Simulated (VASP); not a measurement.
# C (Pm-3m) in VASP: notebook

C is run at these levels: PBE; tasks: single point, relaxation of cell and atoms.

Program: VASP 6.6.1. These are calculated values, not measurements. Logs are shortened: lines on timing, memory, paths and dates and some standing lists are left out, and cuts for length are marked.

## 1. The cell of the first run

The structure is cubic, space group Pm-3m (No. 221). The conventional cell has a = 1.498 Å, b = 1.498 Å, c = 1.498 Å, α = 90.00°, β = 90.00°, γ = 90.00°. C (site symmetry m-3m) has 6 C at 1.50 Å within 2.0 Å.

## 2. Single point, PBE (3.36 Å³/atom)

File INCAR:

```
SYSTEM = C
PREC     = Accurate       ! precision mode
ENCUT    = 600            ! plane-wave cutoff, eV
EDIFF    = 1E-6           ! SCF threshold, eV
ISMEAR   = -1             ! smearing method
SIGMA    = 0.08           ! smearing width, eV
LREAL    = .FALSE.        ! projectors in reciprocal space
LASPH    = .TRUE.         ! aspherical terms in the spheres
NELM     = 120            ! most SCF steps
ALGO     = Normal         ! electronic algorithm
ISIF     = 2              ! what is computed and relaxed
LWAVE    = .FALSE.        ! write WAVECAR
LCHARG   = .TRUE.         ! write CHGCAR
GGA      = PE             ! functional
LELF     = .TRUE.         ! ELF
LVHAR    = .TRUE.       
NBANDS   = 8              ! bands
GGA_COMPAT= .FALSE.
```

File KPOINTS:

```
regular mesh
0
G
  20 20 20
  0 0 0
```

File POSCAR:

```
C
1.0
    1.4981271780      0.0000000000      0.0000000000
    0.0000000000      1.4981271780      0.0000000000
    0.0000000000      0.0000000000      1.4981271780
C
1
Direct
    0.0000000000      0.0000000000      0.0000000000
```

Potentials or basis: VASP PAW PBE potentials, release 64 (C).

The run is started by

```
$ cat potpaw_PBE.64/C/POTCAR > POTCAR
$ mpirun -np 1 vasp_std > vasp.out
```

OUTCAR:

```text
SYSTEM = C
   PREC = Accurate
   ENCUT = 600
   EDIFF = 1E-6
   ISMEAR = -1
   LREAL = .FALSE.
   LASPH = .TRUE.
   NELM = 120
   ISIF = 2
   GGA = PE

 ion  position               nearest neighbor table
   1  0.000  0.000  0.000-

  LATTYP: Found a simple cubic cell.
 ALAT       =     1.4981271780

  Lattice vectors:

 A1 = (   1.4981271780,   0.0000000000,   0.0000000000)
 A2 = (   0.0000000000,   1.4981271780,   0.0000000000)
 A3 = (   0.0000000000,   0.0000000000,   1.4981271780)

Analysis of symmetry for initial positions (statically):
=====================================================================
 Subroutine PRICEL returns:
 Original cell was already a primitive cell.

 Routine SETGRP: Setting up the symmetry group for a
 simple cubic supercell.

 Subroutine GETGRP returns: Found 48 space group operations
 (whereof 48 operations were pure point group operations)
 out of a pool of 48 trial point group operations.

The static configuration has the point symmetry O_h .

Analysis of symmetry for dynamics (positions and initial velocities):
=====================================================================
 Subroutine PRICEL returns:
 Original cell was already a primitive cell.

 Routine SETGRP: Setting up the symmetry group for a
 simple cubic supercell.

 Subroutine GETGRP returns: Found 48 space group operations
 (whereof 48 operations were pure point group operations)
 out of a pool of 48 trial point group operations.

The dynamic configuration has the point symmetry O_h .

 Subroutine INISYM returns: Found 48 space group operations
 (whereof 48 operations are pure point group operations),
 and found     1 'primitive' translations

----------------------------------------------------------------------------------------

                                     Primitive cell

  volume of cell :       3.3624

  direct lattice vectors                    reciprocal lattice vectors
     1.498127178  0.000000000  0.000000000     0.667500073  0.000000000  0.000000000
     0.000000000  1.498127178  0.000000000     0.000000000  0.667500073  0.000000000
     0.000000000  0.000000000  1.498127178     0.000000000  0.000000000  0.667500073

  length of vectors
     1.498127178  1.498127178  1.498127178     0.667500073  0.667500073  0.667500073

  position of ions in fractional coordinates (direct lattice)
     0.000000000  0.000000000  0.000000000

  ion indices of the primitive-cell ions
   primitive index   ion index
                 1           1

----------------------------------------------------------------------------------------

 KPOINTS: regular mesh

Automatic generation of k-mesh.
 Grid dimensions read from file:
 generate k-points for:   20   20   20

 Generating k-lattice:

  Cartesian coordinates                     Fractional coordinates (reciprocal lattice)
     0.033375004  0.000000000  0.000000000     0.050000000  0.000000000  0.000000000
     0.000000000  0.033375004  0.000000000     0.000000000  0.050000000  0.000000000
     0.000000000  0.000000000  0.033375004     0.000000000  0.000000000  0.050000000

  Length of vectors
     0.033375004  0.033375004  0.033375004

  Shift w.r.t. Gamma in fractional coordinates (k-lattice)
     0.000000000  0.000000000  0.000000000

 Subroutine IBZKPT returns following result:
 ===========================================

 Found    286 irreducible k-points:

 Following reciprocal coordinates:
            Coordinates               Weight
  0.000000  0.000000  0.000000      1.000000
  0.050000  0.000000  0.000000      6.000000
  0.100000  0.000000  0.000000      6.000000
  0.150000  0.000000  0.000000      6.000000
  0.200000  0.000000  0.000000      6.000000
  0.250000  0.000000  0.000000      6.000000
[... 16 lines left out ...]
  0.150000  0.100000  0.000000     24.000000
  0.200000  0.100000  0.000000     24.000000
 [... further k-points ...]
   k-points           NKPTS =    286   k-points in BZ     NKDIM =    286   number of bands    NBANDS=      8
   number of dos      NEDOS =    301   number of ions     NIONS =      1
   total plane-waves  NPLWV =   1728
   dimension x,y,z NGX =    12 NGY =   12 NGZ =   12
   dimension x,y,z NGXF=    24 NGYF=   24 NGZF=   24
   ions per type =               1
   NGX,Y,Z   is equivalent  to a cutoff of  13.32, 13.32, 13.32 a.u.
   NGXF,Y,Z  is equivalent  to a cutoff of  26.63, 26.63, 26.63 a.u.
 SYSTEM =  C
   PREC   = accura    normal or accurate (medium, high low for compatibility)
   ISTART =      0    job   : 0-new  1-cont  2-samecut
   ICHARG =      2    charge: 1-file 2-atom 10-const
   ISPIN  =      1    spin polarized calculation?
   LNONCOLLINEAR =      F non collinear calculations
   LSORBIT =      F    spin-orbit coupling
   LASPH  =      T    aspherical Exc in radial PAW
   ENCUT  =  600.0 eV  44.10 Ry    6.64 a.u.   2.99  2.99  2.99*2*pi/ulx,y,z
   NELM   =    120;   NELMIN=  2; NELMDL= -5     # of ELM steps
   EDIFF  = 0.1E-05   stopping-criterion for ELM
   LREAL  =      F    real-space projection
   EDIFFG = 0.1E-04   stopping-criterion for IOM
   NSW    =      0    number of steps for IOM
   IBRION =     -1    ionic relax: 0-MD 1-quasi-New 2-CG
   NFREE  =      0    steps in history (QN), initial steepest desc. (CG)
   ISIF   =      2    stress and relaxation
   ISYM   =      2    0-nonsym 1-usesym 2-fastsym
   POTIM  = 0.5000    time-step for ionic-motion
   TEBEG  =    0.0;   TEEND  =   0.0 temperature during run
   PSTRESS=    0.0 pullay stress
   NELECT =       4.0000    total number of electrons
   NUPDOWN=      -1.0000    fix difference up-down
   EMIN   =  10.00;   EMAX   =-10.00  energy-range for DOS
   EFERMI =   0.00;   METHOD = LEGACY
   ISMEAR =    -1;   SIGMA  =   0.08  broadening in eV -4-tet -1-fermi 0-gaus
   EFERMI_NEDOS =   21; number of points for ismear=-14 and -15
   IALGO  =     38    algorithm
   IMIX   =      4    mixing-type and parameters
     AMIX     =   0.40;   BMIX     =  1.00
     AMIX_MAG =   1.60;   BMIX_MAG =  1.00
  volume/ion in A,a.u.               =       3.36        22.69
  Fermi-wavevector in a.u.,A,eV,Ry     =   1.734654  3.278020 40.940254  3.009024
  Thomas-Fermi vector in A             =   2.808409
   LORBIT       =      0    0 simple, 1 ext, 2 COOP (PROOUT), +10 PAW based schemes
   GGA     = PE    functional components
   LHFCALC =     F    Hartree Fock is set to
   AEXX    =    0.0000 exact exchange contribution
   IVDW    =     0    specifies the selected vdW correction
   LEPSILON=     F    determine dielectric tensor
   LRPA    =     F    only Hartree local field effects (RPA)
 non-spin polarized calculation
  energy-cutoff  :      600.00
  volume of cell :        3.36
 maximum number of plane-waves:       136
 NGX is ok and might be reduce to    12

 number of electron       4.0000001 magnetization

 Free energy of the ion-electron system (eV)
  ---------------------------------------------------
  ext. energy  EPLUGINS =         0.00000000
  ---------------------------------------------------
  free energy    TOTEN  =        -4.45061901 eV

  energy without entropy =       -4.44784457  energy(sigma->0) =       -4.44923179

 E-fermi :  21.3207     XC(G=0): -16.5001

 val. band max:       21.3183748522   @ k =   0.5000   0.4500   0.1500
 cond. band min:      21.3521799237   @ k =   0.5000   0.5000   0.0500
 fundamental gap:      0.0338050715
 Fermi energy:        21.3207083096

 k-point     1 :       0.0000    0.0000    0.0000
  band No.  band energies     occupation
      1     -10.7626      2.00000
      2      34.6572      0.00000
      3      34.6572      0.00000
      4      34.6572      0.00000
      5      51.9132      0.00000
      6      51.9132      0.00000
      7      66.8742      0.00000
      8      97.8371      0.00000

 k-point     2 :       0.0500    0.0000    0.0000
  band No.  band energies     occupation
      1     -10.6320      2.00000
      2      33.3102      0.00000
      3      34.7679      0.00000
      4      34.7679      0.00000
      5      52.0703      0.00000
      6      53.4341      0.00000
      7      66.7404      0.00000
      8      96.7593      0.00000

 k-point     3 :       0.1000    0.0000    0.0000
  band No.  band energies     occupation
      1     -10.2387      2.00000
      2      30.1871      0.00000
      3      35.0964      0.00000
      4      35.0964      0.00000
      5      52.5415      0.00000
      6      57.0363      0.00000
      7      66.3847      0.00000
      8      93.9534      0.00000

 k-point     4 :       0.1500    0.0000    0.0000
  band No.  band energies     occupation
      1      -9.5843      2.00000
      2      26.4304      0.00000
      3      35.6291      0.00000
      4      35.6291      0.00000
      5      53.3226      0.00000
      6      61.2944      0.00000
      7      66.0772      0.00000
      8      90.1912      0.00000

 k-point     5 :       0.2000    0.0000    0.0000
  band No.  band energies     occupation
      1      -8.6713      2.00000
      2      22.5524      0.00000
      3      36.3412      0.00000
      4      36.3412      0.00000
      5      54.4058      0.00000
      6      63.6532      0.00000
      7      67.8038      0.00000
      8      86.1668      0.00000
[... 177 lines left out ...]
 k-point    22 :       0.1000    0.1000    0.0000
  band No.  band energies     occupation
      1      -9.7137      2.00000
      2      29.1750      0.00000
      3      32.3925      0.00000
      4      35.5330      0.00000
      5      55.5412      0.00000
      6      59.4952      0.00000
      7      65.5726      0.00000
      8      90.5212      0.00000

 k-point    23 :       0.1500    0.1000    0.0000
  band No.  band energies     occupation
      1      -9.0589      2.00000
      2      26.2699      0.00000
      3      32.2549      0.00000
      4      36.0618      0.00000
      5      56.8380      0.00000
      6      62.9687      0.00000
      7      64.9358      0.00000
      8      87.0877      0.00000

 k-point    24 :       0.2000    0.1000    0.0000
  band No.  band energies     occupation
      1      -8.1450      2.00000
      2      22.6625      0.00000
      3      32.8640      0.00000
      4      36.7684      0.00000
      5      58.0098      0.00000
      6      62.8961      0.00000
      7      68.2014      0.00000
      8      83.4944      0.00000

 [... further k-points ...]

------------------------ aborting loop because EDIFF is reached ----------------------------------------

  FORCE on cell =-STRESS in cart. coord.  units (eV):
  Direction    XX          YY          ZZ          XY          YZ          ZX
  --------------------------------------------------------------------------------------
  -------------------------------------------------------------------------------------
  Total        9.1912123      9.1912123      9.1912123      0.0000000      0.0000000      0.0000000
  in kB     4379.6290822   4379.6290822   4379.6290822      0.0000000      0.0000000      0.0000000
  external PRESSURE =    4379.6290822 kB  Pullay stress =       0.0000000 kB

 VOLUME and BASIS-vectors are now :
 -----------------------------------------------------------------------------
  energy-cutoff  :      600.00
  volume of cell :        3.36
      direct lattice vectors                 reciprocal lattice vectors
     1.498127178  0.000000000  0.000000000     0.667500073  0.000000000  0.000000000
     0.000000000  1.498127178  0.000000000     0.000000000  0.667500073  0.000000000
     0.000000000  0.000000000  1.498127178     0.000000000  0.000000000  0.667500073

 POSITION                                       TOTAL-FORCE (eV/Angst)
 -----------------------------------------------------------------------------------
      0.00000      0.00000      0.00000         0.000000      0.000000      0.000000
 -----------------------------------------------------------------------------------
    total drift:                                0.000000     -0.000000     -0.000000

  FREE ENERGIE OF THE ION-ELECTRON SYSTEM (eV)
  ---------------------------------------------------
  free  energy   TOTEN  =        -4.4506190095 eV

  energy  without entropy=       -4.4478445671  energy(sigma->0) =       -4.44923179
```

It took 5.6 s on 1 thread of Intel Xeon (Emerald Rapids), shared host; peak memory 0.11 GiB.

What came out:

```yaml
Free_energy: -4.4506 eV
Pressure: 438.0 GPa
Band_gap_on_the_k_mesh: zero (bands 2 and 3 overlap by 15.99 eV)
```

Caveat: the cell stands under pressure.

## 3. Relaxation of cell and atoms, PBE

This run uses another cell than the first one, of 7.02 Å³/atom.

File INCAR:

```
PREC = Accurate ; ENCUT = 600
EDIFF = 1E-7 ; ISMEAR = -1
SIGMA = 0.08 ; LREAL = F
LASPH = T ; NELM = 120
ALGO = Normal ; ISIF = 3
LWAVE = F ; LCHARG = F
GGA = PE ; IBRION = 2
NSW = 60 ; EDIFFG = -0.005
GGA_COMPAT = F ; NELMIN = 4
```

File KPOINTS:

```
regular mesh
0
Gamma
  20 20 20
```

File POSCAR:

```
C
1.0
    1.9147512897      0.0000000000      0.0000000000
    0.0000000000      1.9147512897      0.0000000000
    0.0000000000      0.0000000000      1.9147512897
C
1
Direct
    0.0000000000      0.0000000000      0.0000000000
```

Potentials or basis: VASP PAW PBE potentials, release 64 (C).

The run is started by

```
$ cat potpaw_PBE.64/C/POTCAR > POTCAR
$ mpirun -np 1 vasp_std > vasp.out
```

It took 32 s on 1 thread of Intel Xeon 8481C, shared host; peak memory 0.12 GiB.

It converged, with:

```
Free energy                           : -6.4702 eV
Relaxed volume                        : 5.60 Å³/atom
Relaxed cell                          : a = 1.776 Å, b = 1.776 Å, c = 1.776 Å, α = 90.00°, β = 90.00°, γ = 90.00°
Space group after relaxing (to 0.1 Å) : Pm-3m (No. 221)
Energy gained by relaxing             : 252.0 meV/atom
Ionic steps                           : 15
Pressure after relaxing               : -0.1 GPa
Band gap on the k mesh                : zero (bands 2 and 3 overlap by 12.11 eV)
```

Step by step:
```csv
step,energy change (eV),largest force (eV/Å),pressure (GPa),volume (Å³)
1,0.0000,0.0000,-46.74,7.02
2,-0.2099,0.0000,31.54,5.14
3,-0.2521,0.0000,0.24,5.59
4,-0.2520,0.0000,-1.11,5.62
5,-0.2520,0.0000,-1.08,5.61
6,-0.2520,0.0000,-0.98,5.61
7,-0.2520,0.0000,-0.98,5.61
8,-0.2520,0.0000,-0.98,5.61
9,-0.2520,0.0000,-0.97,5.61
10,-0.2520,0.0000,-0.96,5.61
11,-0.2520,0.0000,-0.93,5.61
12,-0.2520,0.0000,-0.88,5.61
13,-0.2520,0.0000,-0.77,5.61
14,-0.2520,0.0000,-0.55,5.61
15,-0.2520,0.0000,-0.12,5.60
```

Final structure:
```
CELL_PARAMETERS angstrom
1.77555 0.00000 0.00000
0.00000 1.77555 0.00000
0.00000 0.00000 1.77555
ATOMIC_POSITIONS crystal
C 0.00000 0.00000 0.00000
```

Levels at points of the mesh, in eV from the Fermi level:
| k point | band 1 | band 2 | band 3 | band 4 | band 5 | band 6 |
| --- | --- | --- | --- | --- | --- | --- |
| (0.00, 0.00, 0.00) | -21.97 | 9.40 | 9.40 | 9.40 | 25.57 | 25.57 |
| (0.50, 0.00, 0.00) | -12.56 | -12.04 | 12.69 | 12.69 | 29.68 | 33.37 |
| (0.50, 0.50, 0.00) | -5.92 | -5.92 | -2.71 | 8.30 | 15.35 | 41.61 |
| (0.50, 0.50, 0.50) | -0.88 | -0.88 | -0.88 | 8.53 | 17.55 | 17.55 |

Caveat: the volume moved by over 15 % at a fixed basis, so the end points are rough.

## 4. Single point, PBE (4.71 Å³/atom)

This run uses another cell than the first one, of 4.71 Å³/atom.

File INCAR:

```
SYSTEM = C
PREC = Accurate ; ENCUT = 600
EDIFF = 1E-6 ; ISMEAR = -1
SIGMA = 0.08 ; LREAL = .FALSE.
LASPH = .TRUE. ; NELM = 120
ALGO = Normal ; ISIF = 2
LWAVE = .FALSE. ; LCHARG = .TRUE.
GGA = PE ; LELF = .TRUE.
LVHAR = .TRUE. ; NBANDS = 8
GGA_COMPAT = .FALSE.
```

File KPOINTS:

```
Automatic mesh
0
G
  20 20 20
  0 0 0
```

File POSCAR:

```
C
1.0
    1.6759383079      0.0000000000      0.0000000000
    0.0000000000      1.6759383079      0.0000000000
    0.0000000000      0.0000000000      1.6759383079
C
1
Direct
    0.0000000000      0.0000000000      0.0000000000
```

The run is started by

```
$ cat potpaw_PBE.64/C/POTCAR > POTCAR
$ mpirun -np 1 vasp_std > vasp.out
```

Run time: 4.4 s. Hardware: 1 thread of Intel Xeon 8481C, shared host; peak memory 0.11 GiB.

The run converged. Its results:

```
Free energy            : -6.2803 eV
Pressure               : 74.7 GPa
Band gap on the k mesh : zero (bands 2 and 3 overlap by 12.52 eV)
```

Levels at points of the mesh, in eV from the Fermi level:
```tsv
k point	band 1	band 2	band 3	band 4	band 5	band 6
(0.00, 0.00, 0.00)	-25.04	10.58	10.58	10.58	27.09	27.09
(0.50, 0.00, 0.00)	-14.65	-13.87	14.64	14.64	32.66	36.01
(0.50, 0.50, 0.00)	-7.43	-7.43	-1.94	7.45	17.92	45.98
(0.50, 0.50, 0.50)	-1.41	-1.41	-1.41	12.28	17.93	17.93
```

Caveat: the cell stands under pressure.

## 5. Summary

| task | cell | gap on the mesh (eV) | pressure (GPa) |
| --- | --- | --- | --- |
| single point | a = 1.498 Å, 1 atom | none | 438.0 |
| relaxation of cell and atoms | relaxed from a = 1.915 Å, 1 atom | none | -0.1 |
| single point | a = 1.676 Å, 1 atom | none | 74.7 |

Alike in all rows: level PBE; potentials or basis VASP PAW PBE potentials, release 64 (C); no spin polarisation; k mesh 20 × 20 × 20; cutoff (eV) 600; smearing fermi-dirac 0.08 eV.

Caveats: the cell stands under pressure (at least some runs); the volume moved by over 15 % at a fixed basis, so the end points are rough (at least some runs).

Total energies depend on the potentials used, so only differences within one code and one set of settings carry meaning.

The gap in the log of VASP goes by the Fermi energy; the results here count the filled bands.